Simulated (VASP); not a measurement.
Set up this calculation in VASP 6.6.1, as the native input.

| Property | Result |
| --- | --- |
| Task | single point |
| Functional | LDA |
| Potentials or basis | VASP PAW LDA potentials, release 64 (Si, W_sv) |
| Cutoff | 520 eV |
| k mesh | 11 × 11 × 14 |
| Occupations | fermi-dirac, width 0.05 eV |
| Spin | no spin polarisation |
| Dipole correction | no |
| Further INCAR settings | ALGO = Normal; EDIFF = 1e-06; NBANDS = 18 |

The structure of Si2W lies in POSCAR:

```
Si2W
1.0
   -1.6614600000      1.5826600000      3.9400000000
    1.5826600000     -1.6614600000      3.9400000000
    1.6293400000      1.6293400000     -3.9721200000
Si W
2 1
Direct
    0.3330000000      0.3330000000      0.0000000000
    0.6670000000      0.6670000000      0.0000000000
    0.0000000000      0.0000000000      0.0000000000
```

This cell differs from its parent crystal: equal xy, yz and zx shear strains of -2 %.

The input as run:

INCAR

```
SYSTEM = Si2W
  PREC = Accurate
  ENCUT = 520
  EDIFF = 1E-6
  ISMEAR = -1
  SIGMA = 0.05
  LREAL = .False.
  LASPH = .True.
  NELM = 80
  ALGO = Normal
  ISIF = 2
  LWAVE = .False.
  LCHARG = .True.
  GGA = CA
  LELF = .True.
  LVHAR = .True.
  NBANDS = 18
```

KPOINTS

```
Automatic mesh
0
Gamma
  11 11 14
  0 0 0
```

Potentials or basis: VASP PAW LDA potentials, release 64 (Si, W_sv).

Run with:

```bash
$ cat potpaw_LDA.64/Si/POTCAR potpaw_LDA.64/W_sv/POTCAR > POTCAR
$ mpirun -np 1 vasp_std > vasp.out
```

It gave:

```yaml
Pressure: -6.2 GPa
Largest_force: 0.301 eV/Å
Band_gap_on_the_k_mesh: zero (bands 11 and 12 overlap by 1.19 eV)
```

Caveat: the cell differs from its parent crystal (equal xy, yz and zx shear strains of -2 %); the cell stands under tension; spin-orbit coupling is left out, which moves the levels of the heavy elements.

Wall time 9.4 min on 1 thread of AMD EPYC 7R43 64-Core Processor (Zen 3), on a shared host, peak memory 0.39 GiB.
